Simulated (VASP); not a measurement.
Here is a VASP 6.6.1 calculation.

INCAR

```
SYSTEM = AlB2As3
PREC = Accurate ; ENCUT = 520
EDIFF = 1E-6 ; ISMEAR = 0
SIGMA = 0.1 ; LREAL = .False.
LASPH = .True. ; NELM = 60
ALGO = Normal ; ISIF = 2
LWAVE = .False. ; LCHARG = .True.
GGA = PE ; LELF = .True.
LVHAR = .True. ; NBANDS = 21
```

File KPOINTS:

```
Automatic mesh
0
Gamma
  12 12 4
  0 0 0
```

File POSCAR:

```
AlB2As3
1.0
    3.3061202554      0.0000000000      0.0000000000
   -1.6530601277      2.8631841291      0.0000000000
    0.0000000000      0.0000000000      9.4161371341
Al B As
1 2 3
Direct
    0.0000000000      0.0000000000      0.0000000000
    0.3333333333      0.6666666667      0.6685827715
    0.6666666667      0.3333333333      0.3314172285
    0.3333333333      0.6666666667      0.2282996977
    0.6666666667      0.3333333333      0.7717003023
    0.0000000000      0.0000000000      0.5000000000
```

Potentials or basis: VASP PAW PBE potentials, release 64 (Al, B, As).

Launch:

```sh
$ cat potpaw_PBE.64/Al/POTCAR potpaw_PBE.64/B/POTCAR potpaw_PBE.64/As/POTCAR > POTCAR
$ mpirun -np 1 vasp_std > vasp.out
```

Q: What does it give for the band gap on the k mesh?

A: Zero (bands 12 and 13 overlap by 3.44 eV).

Q: What does it give for the pressure?

A: 0.3 GPa.

Q: What does it give for the largest force?

A: 0.039 eV/Å.

Forces in eV/Å, atoms in the order of the input:
```
Al   0.000  0.000  0.000
B    0.000  0.000 -0.031
B    0.000  0.000  0.031
As   0.000  0.000 -0.039
As   0.000  0.000  0.039
As   0.000  0.000  0.000
```

Run time: the PBE single point behind this (6 atoms in its input) needed 3.7 min of wall time on one MPI rank of AMD EPYC 7571. The host was shared with other jobs.
